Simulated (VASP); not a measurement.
# ZnCd3Se3S (I4mm) in VASP: single point with PBE

Aim: the single point of ZnCd3Se3S with PBE.

Program: VASP 6.6.1. These are calculated values, not measurements. Logs are shortened: lines on timing, memory, paths and dates and some standing lists are left out, and cuts for length are marked.

### 1 The cell of the first run

The structure is tetragonal, space group I4mm (No. 107). The conventional cell has a = 5.593 Å, b = 5.593 Å, c = 11.202 Å, α = 90.00°, β = 90.00°, γ = 90.00°. Zn (site symmetry 4mm) has 1 S at 2.48 Å and 5 Se at 2.67 to 2.80 Å within 3.3 Å. Cd (site symmetry 4mm) has 5 Se at 2.80 to 3.18 Å and 1 S at 2.87 Å within 3.7 Å. Within 3.7 Å of Cd (site symmetry 2mm) lie 4 Se at 2.79 to 2.81 Å and 2 S at 2.80 Å. Within 3.5 Å of Se (site symmetry 4mm) lie 1 Zn at 2.67 Å and 5 Cd at 2.81 to 3.18 Å. Se (site symmetry 2mm) has 4 Cd at 2.79 to 2.81 Å and 2 Zn at 2.80 Å and 8 Se at 3.79 to 4.14 Å and 4 S at 3.82 to 4.10 Å within 4.2 Å. S (site symmetry 4mm) has 1 Zn at 2.48 Å and 5 Cd at 2.80 to 2.87 Å within 3.3 Å.

The cell was generated, and may not be a known phase.

### 2 Single point, PBE

INCAR

```
PREC = Accurate ; ENCUT = 500
EDIFF = 1E-6 ; ISMEAR = 0
SIGMA = 0.15 ; LREAL = F
LASPH = T ; NELM = 120
ALGO = Normal ; ISIF = 2
LWAVE = F ; LCHARG = T
GGA = PE ; LELF = T
LVHAR = T ; NBANDS = 46
GGA_COMPAT = F
```

KPOINTS

```
Automatic mesh
0
Gamma
  3 3 3
```

POSCAR

```
ZnCd3Se3S
1.0
   -2.7963789968      2.7963789968      5.6010752475
    2.7963789968     -2.7963789968      5.6010752475
    2.7963789968      2.7963789968     -5.6010752475
Zn Cd Se S
1 3 3 1
Direct
    0.4765307608      0.4765307608      0.0000000000
   -0.0008807619     -0.0008807619      0.0000000000
    0.2385497545      0.7385497545      0.5000000000
    0.7385497545      0.2385497545      0.5000000000
    0.7152177545      0.7152177545      0.0000000000
    0.9872887173      0.4872887173      0.5000000000
    0.4872887173      0.9872887173      0.5000000000
    0.2552075132      0.2552075132      0.0000000000
```

Potentials or basis: VASP PAW PBE potentials, release 64 (Zn, Cd, Se, S).

On the command line:

```
cat potpaw_PBE.64/Zn/POTCAR potpaw_PBE.64/Cd/POTCAR potpaw_PBE.64/Se/POTCAR potpaw_PBE.64/S/POTCAR > POTCAR
mpirun -np 1 vasp_std > vasp.out
```

OUTCAR:

```text
PREC = Accurate
   ENCUT = 500
   EDIFF = 1E-6
   ISMEAR = 0
   LREAL = F
   LASPH = T
   NELM = 120
   ISIF = 2
   GGA = PE

 ion  position               nearest neighbor table
   1  0.477  0.477  0.000-   8 2.48   5 2.67   6 2.80   7 2.80   6 2.80   7 2.80
   2  0.999  0.999  0.000-   6 2.80   7 2.80   6 2.80   7 2.80   8 2.87   5 3.18
   3  0.239  0.739  0.500-   7 2.79   8 2.80   8 2.80   5 2.81   5 2.81   6 2.81
   4  0.739  0.239  0.500-   6 2.79   8 2.80   8 2.80   5 2.81   5 2.81   7 2.81
   5  0.715  0.715  0.000-   1 2.67   4 2.81   3 2.81   3 2.81   4 2.81   2 3.18
   6  0.987  0.487  0.500-   4 2.79   1 2.80   1 2.80   2 2.80   2 2.80   3 2.81
   7  0.487  0.987  0.500-   3 2.79   1 2.80   1 2.80   2 2.80   2 2.80   4 2.81
   8  0.255  0.255  0.000-   1 2.48   3 2.80   4 2.80   3 2.80   4 2.80   2 2.87

  LATTYP: Found a body centered tetragonal cell.
 ALAT       =     5.5927579936
 C/A-ratio  =     2.0029742942

  Lattice vectors:

 A1 = (  -2.7963789968,   2.7963789968,   5.6010752475)
 A2 = (   2.7963789968,  -2.7963789968,   5.6010752475)
 A3 = (   2.7963789968,   2.7963789968,  -5.6010752475)

Analysis of symmetry for initial positions (statically):
=====================================================================
 Subroutine PRICEL returns:
 Original cell was already a primitive cell.

 Routine SETGRP: Setting up the symmetry group for a
 body centered tetragonal supercell.

 Subroutine GETGRP returns: Found  8 space group operations
 (whereof  8 operations were pure point group operations)
 out of a pool of 16 trial point group operations.

The static configuration has the point symmetry C_4v.

Analysis of symmetry for dynamics (positions and initial velocities):
=====================================================================
 Subroutine PRICEL returns:
 Original cell was already a primitive cell.

 Routine SETGRP: Setting up the symmetry group for a
 body centered tetragonal supercell.

 Subroutine GETGRP returns: Found  8 space group operations
 (whereof  8 operations were pure point group operations)
 out of a pool of 16 trial point group operations.

The dynamic configuration has the point symmetry C_4v.

 Subroutine INISYM returns: Found  8 space group operations
 (whereof  8 operations are pure point group operations),
 and found     1 'primitive' translations

----------------------------------------------------------------------------------------

                                     Primitive cell

  volume of cell :     175.1957

  direct lattice vectors                    reciprocal lattice vectors
    -2.796378997  2.796378997  5.601075247     0.000000000  0.178802659  0.089268574
     2.796378997 -2.796378997  5.601075247     0.178802659  0.000000000  0.089268574
     2.796378997  2.796378997 -5.601075247     0.178802659  0.178802659  0.000000000

  length of vectors
     6.856494361  6.856494361  6.856494361     0.199848115  0.199848115  0.252865145

  position of ions in fractional coordinates (direct lattice)
     0.476530761  0.476530761  0.000000000
     0.999119238  0.999119238  0.000000000
     0.238549754  0.738549754  0.500000000
     0.738549754  0.238549754  0.500000000
     0.715217755  0.715217755  0.000000000
     0.987288717  0.487288717  0.500000000
     0.487288717  0.987288717  0.500000000
     0.255207513  0.255207513  0.000000000

  ion indices of the primitive-cell ions
   primitive index   ion index
                 1           1
                 2           2
                 3           3
                 4           4
                 5           5
                 6           6
                 7           7
                 8           8

----------------------------------------------------------------------------------------

 KPOINTS: Automatic mesh

Automatic generation of k-mesh.
 Grid dimensions read from file:
 generate k-points for:    3    3    3

 Generating k-lattice:

  Cartesian coordinates                     Fractional coordinates (reciprocal lattice)
     0.000000000  0.059600886  0.029756191     0.333333333  0.000000000  0.000000000
     0.059600886  0.000000000  0.029756191     0.000000000  0.333333333  0.000000000
     0.059600886  0.059600886  0.000000000     0.000000000  0.000000000  0.333333333

  Length of vectors
     0.066616038  0.066616038  0.084288382

  Shift w.r.t. Gamma in fractional coordinates (k-lattice)
     0.000000000  0.000000000  0.000000000

 Subroutine IBZKPT returns following result:
 ===========================================

 Found      6 irreducible k-points:

 Following reciprocal coordinates:
            Coordinates               Weight
  0.000000  0.000000  0.000000      1.000000
  0.333333  0.000000  0.000000      8.000000
  0.333333  0.333333  0.000000      8.000000
 -0.333333  0.333333  0.000000      4.000000
 -0.333333  0.333333  0.333333      4.000000
 -0.333333 -0.333333  0.333333      2.000000
   k-points           NKPTS =      6   k-points in BZ     NKDIM =      6   number of bands    NBANDS=     46
   number of dos      NEDOS =    301   number of ions     NIONS =      8
   total plane-waves  NPLWV = 125000
   dimension x,y,z NGX =    50 NGY =   50 NGZ =   50
   dimension x,y,z NGXF=   100 NGYF=  100 NGZF=  100
   ions per type =               1   3   3   1
   NGX,Y,Z   is equivalent  to a cutoff of  12.12, 12.12, 12.12 a.u.
   NGXF,Y,Z  is equivalent  to a cutoff of  24.25, 24.25, 24.25 a.u.
 SYSTEM =  unknown system
   PREC   = accura    normal or accurate (medium, high low for compatibility)
   ISTART =      0    job   : 0-new  1-cont  2-samecut
   ICHARG =      2    charge: 1-file 2-atom 10-const
   ISPIN  =      1    spin polarized calculation?
   LNONCOLLINEAR =      F non collinear calculations
   LSORBIT =      F    spin-orbit coupling
   LASPH  =      T    aspherical Exc in radial PAW
   ENCUT  =  500.0 eV  36.75 Ry    6.06 a.u.  12.50 12.50 12.50*2*pi/ulx,y,z
   NELM   =    120;   NELMIN=  2; NELMDL= -5     # of ELM steps
   EDIFF  = 0.1E-05   stopping-criterion for ELM
   LREAL  =      F    real-space projection
   EDIFFG = 0.1E-04   stopping-criterion for IOM
   NSW    =      0    number of steps for IOM
   IBRION =     -1    ionic relax: 0-MD 1-quasi-New 2-CG
   NFREE  =      0    steps in history (QN), initial steepest desc. (CG)
   ISIF   =      2    stress and relaxation
   ISYM   =      2    0-nonsym 1-usesym 2-fastsym
   POTIM  = 0.5000    time-step for ionic-motion
   TEBEG  =    0.0;   TEEND  =   0.0 temperature during run
   PSTRESS=    0.0 pullay stress
   NELECT =      72.0000    total number of electrons
   NUPDOWN=      -1.0000    fix difference up-down
   EMIN   =  10.00;   EMAX   =-10.00  energy-range for DOS
   EFERMI =   0.00;   METHOD = LEGACY
   ISMEAR =     0;   SIGMA  =   0.15  broadening in eV -4-tet -1-fermi 0-gaus
   EFERMI_NEDOS =   21; number of points for ismear=-14 and -15
   IALGO  =     38    algorithm
   IMIX   =      4    mixing-type and parameters
     AMIX     =   0.40;   BMIX     =  1.00
     AMIX_MAG =   1.60;   BMIX_MAG =  1.00
  volume/ion in A,a.u.               =      21.90       147.78
  Fermi-wavevector in a.u.,A,eV,Ry     =   1.217151  2.300082 20.156445  1.481457
  Thomas-Fermi vector in A             =   2.352481
   LORBIT       =      0    0 simple, 1 ext, 2 COOP (PROOUT), +10 PAW based schemes
   GGA     = PE    functional components
   LHFCALC =     F    Hartree Fock is set to
   AEXX    =    0.0000 exact exchange contribution
   IVDW    =     0    specifies the selected vdW correction
   LEPSILON=     F    determine dielectric tensor
   LRPA    =     F    only Hartree local field effects (RPA)
 non-spin polarized calculation
 Gauss-broadening in eV      SIGMA  =   0.15
  energy-cutoff  :      500.00
  volume of cell :      175.20
 maximum number of plane-waves:      4461
 NGX is ok and might be reduce to    50

 number of electron      72.0000006 magnetization

 Free energy of the ion-electron system (eV)
  ---------------------------------------------------
  ext. energy  EPLUGINS =         0.00000000
  ---------------------------------------------------
  free energy    TOTEN  =       -21.54660720 eV

  energy without entropy =      -21.52697101  energy(sigma->0) =      -21.53678910

 E-fermi :   2.6245     XC(G=0): -10.1665

 val. band max:        2.5683513580   @ k =  -0.3333   0.3333   0.0000
 cond. band min:       2.7130264960   @ k =  -0.3333  -0.3333   0.3333
 fundamental gap:      0.1446751380
 Fermi energy:         2.6244842676

 k-point     1 :       0.0000    0.0000    0.0000
  band No.  band energies     occupation
      1     -10.5100      2.00000
      2      -9.5289      2.00000
      3      -9.4449      2.00000
      4      -9.3229      2.00000
      5      -5.4601      2.00000
      6      -5.3964      2.00000
[... 38 lines left out ...]
     45       9.9364      0.00000
     46      10.3100      0.00000

 k-point     2 :       0.3333    0.0000    0.0000
  band No.  band energies     occupation
      1     -10.1755      2.00000
      2      -9.6067      2.00000
      3      -9.4804      2.00000
      4      -9.2931      2.00000
      5      -5.5305      2.00000
      6      -5.4499      2.00000
[... 38 lines left out ...]
     45       9.2431      0.00000
     46       9.2819      0.00000

 k-point     3 :       0.3333    0.3333    0.0000
  band No.  band energies     occupation
      1      -9.8104      2.00000
      2      -9.6237      2.00000
      3      -9.5083      2.00000
      4      -9.3057      2.00000
      5      -5.5963      2.00000
      6      -5.5177      2.00000
[... 38 lines left out ...]
     45       8.6777      0.00000
     46       8.9500      0.00000

 k-point     4 :      -0.3333    0.3333    0.0000
  band No.  band energies     occupation
      1      -9.9983      2.00000
      2      -9.5021      2.00000
      3      -9.4525      2.00000
      4      -9.2609      2.00000
      5      -5.5964      2.00000
      6      -5.5429      2.00000
[... 38 lines left out ...]
     45       8.6779      0.00000
     46       8.9519      0.00000

 k-point     5 :      -0.3333    0.3333    0.3333
  band No.  band energies     occupation
      1      -9.8893      2.00000
      2      -9.7500      2.00000
      3      -9.6347      2.00000
      4      -9.3275      2.00000
      5      -5.5362      2.00000
      6      -5.5125      2.00000
[... 38 lines left out ...]
     45       9.3779      0.00000
     46       9.5334      0.00000

 k-point     6 :      -0.3333   -0.3333    0.3333
  band No.  band energies     occupation
      1     -10.2529      2.00000
      2      -9.7154      2.00000
      3      -9.5586      2.00000
      4      -9.3629      2.00000
      5      -5.4268      2.00000
      6      -5.4268      2.00000
[... 38 lines left out ...]
     45       9.8360      0.00000
     46      10.1820      0.00000

------------------------ aborting loop because EDIFF is reached ----------------------------------------

  FORCE on cell =-STRESS in cart. coord.  units (eV):
  Direction    XX          YY          ZZ          XY          YZ          ZX
  --------------------------------------------------------------------------------------
  -------------------------------------------------------------------------------------
  Total        0.6537460      0.6537460      0.2205189      0.0000000     -0.0000000      0.0000000
  in kB        5.9785541      5.9785541      2.0166610      0.0000000     -0.0000000      0.0000000
  external PRESSURE =       4.6579231 kB  Pullay stress =       0.0000000 kB

 VOLUME and BASIS-vectors are now :
 -----------------------------------------------------------------------------
  energy-cutoff  :      500.00
  volume of cell :      175.20
      direct lattice vectors                 reciprocal lattice vectors
    -2.796378997  2.796378997  5.601075247     0.000000000  0.178802659  0.089268574
     2.796378997 -2.796378997  5.601075247     0.178802659  0.000000000  0.089268574
     2.796378997  2.796378997 -5.601075247     0.178802659  0.178802659  0.000000000

 POSITION                                       TOTAL-FORCE (eV/Angst)
 -----------------------------------------------------------------------------------
      0.00000      0.00000      5.33817        -0.000000     -0.000000      0.036337
      0.00000      0.00000     11.19228        -0.000000     -0.000000      0.009091
      2.79638      0.00000      2.67227        -0.000000      0.000000      0.033939
      0.00000      2.79638      2.67227         0.000000     -0.000000      0.033939
      0.00000      0.00000      8.01198         0.000000      0.000000      0.018571
      0.00000      2.79638      5.45868         0.000000     -0.000000     -0.046856
      2.79638      0.00000      5.45868        -0.000000      0.000000     -0.046856
      0.00000      0.00000      2.85887         0.000000      0.000000     -0.038163
 -----------------------------------------------------------------------------------
    total drift:                               -0.000002     -0.000002      0.001039

  FREE ENERGIE OF THE ION-ELECTRON SYSTEM (eV)
  ---------------------------------------------------
  free  energy   TOTEN  =       -21.5466071963 eV

  energy  without entropy=      -21.5269710119  energy(sigma->0) =      -21.53678910
```

Wall time 91 s (1 thread of Intel Xeon 8481C, shared host); peak memory 0.37 GiB.

Results:

```
Free energy            : -21.5466 eV
Pressure               : 0.5 GPa
Largest force          : 0.047 eV/Å
Band gap on the k mesh : zero (bands 36 and 37 overlap by 0.29 eV)
```

Forces in eV/Å, atoms in the order of the input:
```
Zn   0.000  0.000  0.036
Cd   0.000  0.000  0.009
Cd   0.000  0.000  0.034
Cd   0.000  0.000  0.034
Se   0.000  0.000  0.019
Se   0.000  0.000 -0.047
Se   0.000  0.000 -0.047
S    0.000  0.000 -0.038
```

Stress tensor (GPa, compression positive):
```
0.60 0.00 0.00
0.00 0.60 0.00
0.00 0.00 0.20
```

Caveat: the k points lie up to 0.42 Å⁻¹ apart; semilocal functionals underestimate gaps, and a narrow one can read as zero.

The gap in the log of VASP goes by the Fermi energy; the results here count the filled bands.